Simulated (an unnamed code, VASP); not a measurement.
# W in VASP and in the unnamed code

```
W
1.0
     3.13483    0.00000    0.00000
     0.00000    3.13483    0.00000
     0.00000    0.00000    3.13483
W
2
Cartesian
  0.0000 0.0000 0.0000
  1.5674 1.5674 1.5674
```

Alike in both runs: task single point; functional LDA; k mesh 13 × 13 × 13; occupations fermi-dirac, width 0.08 eV; no spin polarisation.

|  | VASP | unnamed code |
| --- | --- | --- |
| version | VASP 6.6.1 | unnamed code |
| potentials or method | VASP PAW LDA potentials, release 64 (W_sv), cutoff 520 eV | all-electron LAPW, scalar-relativistic |

```tsv
	VASP	unnamed code	unnamed code less VASP
pressure (GPa)	2.2	0.2	-1.97
```

LDA's correlation is that of Perdew and Zunger in VASP and of Perdew and Wang (1992) in the unnamed code. The unnamed code ran all-electron here, and VASP with PAW potentials.

Spin-orbit coupling is off throughout.

Time and hardware:

|  | VASP | unnamed code |
| --- | --- | --- |
| wall time | not given | 9.8 s |
| run on | 1 core | 2 threads |
| processor | Intel Xeon 6975P-C (Granite Rapids) | Intel Xeon 6975P-C (Granite Rapids) |
| launch command | `mpirun -np 1 vasp_std > vasp.out` | `dft run input.yaml --threads 2 --pin off --max-ram 4096MiB --backend cpu --events-out ev --progress --plain --runs-dir out` |

Each run was timed once on a shared host, so it is rough. A time includes anything else that the run computed. The unnamed code was a development build.
